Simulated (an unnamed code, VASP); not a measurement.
## Two plane-wave programs on Rh

```
CELL_PARAMETERS angstrom
2.51248 0.00000 0.00000
0.00000 2.51248 0.00000
0.00000 0.00000 2.51248
ATOMIC_POSITIONS crystal
Rh 0.00000 0.00000 0.00000
```

Alike in both runs: functional r2SCAN; k mesh 13 × 13 × 13; occupations fermi-dirac, width 0.05 eV; collinear spin.

The unnamed code relaxed the structure, and its values are those at the end. VASP's run is a single point on that final structure, the one shown.

|  | VASP | unnamed code |
| --- | --- | --- |
| version | VASP 6.6.1 | unnamed code |
| potentials or method | VASP PAW PBE potentials, release 64 (Rh_pv) | plane waves (500 eV) with PAW, scalar-relativistic |
| plane-wave cutoff (eV) | 520 | 500 |
| valence electrons in the cell | 15 | 17 |

```csv
,VASP,unnamed code,unnamed code less VASP
pressure (GPa),1.0,0.0,-0.96
net moment per atom (μB),0.00,0.00,-0.001
```

VASP's potentials were made for PBE, not for r2SCAN. VASP's potentials hold 15 valence electrons a cell and the unnamed code's 17, so a difference there can come from the potentials and not from the codes. The unnamed code's warnings: seeded moment not kept.

Time and hardware:

- unnamed code: 40 s of wall time on 2 threads of an Arm Neoverse N1, started by `dft run input.yaml --threads 2 --pin off --max-ram 6144MiB --backend cpu --events-out ev --progress --plain --runs-dir out`.

Each time is that of a single run on a shared host, so it is rough. The unnamed code's time covers its whole relaxation, of 5 steps. The unnamed code was a development build. These times show the scale of the cost.
